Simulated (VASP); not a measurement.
Write the native input for VASP 6.6.1 that does the following.

* Task: single point
* Functional: PBE
* Potentials or basis: VASP PAW PBE potentials, release 64 (Sm, O)
* Cutoff: 520 eV
* k mesh: 6 × 6 × 6
* Occupations: gaussian, width 0.1 eV
* Spin: no spin polarisation
* Dipole correction: no
* Further INCAR settings: ALGO = Normal; EDIFF = 1e-06; NBANDS = 25

The structure of SmO3 lies in POSCAR:

```
SmO3
1.0
    0.0000000000      2.8330841247      2.8330841247
    2.8330841247      0.0000000000      2.8330841247
    2.8330841247      2.8330841247      0.0000000000
Sm O
1 3
Direct
    0.0000000000      0.0000000000      0.0000000000
    0.2500000000      0.2500000000      0.2500000000
    0.7500000000      0.7500000000      0.7500000000
    0.5000000000      0.5000000000      0.5000000000
```

One way to write it, as run:

INCAR

```
SYSTEM = SmO3
PREC = Accurate
ENCUT = 520
EDIFF = 1E-6
ISMEAR = 0
SIGMA = 0.1
LREAL = .False.
LASPH = .True.
NELM = 60
ALGO = Normal
ISIF = 2
LWAVE = .False.
LCHARG = .False.
GGA = PE
NBANDS = 25
```

KPOINTS

```
Automatic mesh
0
Gamma
  6 6 6
  0 0 0
```

Potentials or basis: VASP PAW PBE potentials, release 64 (Sm, O).

Launch:

```console
$ cat potpaw_PBE.64/Sm/POTCAR potpaw_PBE.64/O/POTCAR > POTCAR
$ mpirun -np 1 vasp_std > vasp.out
```

It gave:

| Property | Result |
| --- | --- |
| Pressure | -15.0 GPa |
| Band gap on the k mesh | zero (band 17 reaches 2.69 eV, above the bottom of band 18 at 2.61 eV) |

Caveat: spin-orbit coupling is left out, which moves the levels of the heavy elements; the run has no spin polarisation; without U or exact exchange the f levels are misplaced, which can close gaps and shift moments and volumes.

Wall time 84 s on 1 thread of Intel(R) Xeon(R) Platinum 8488C (Sapphire Rapids), on a shared host, peak memory 0.18 GiB.
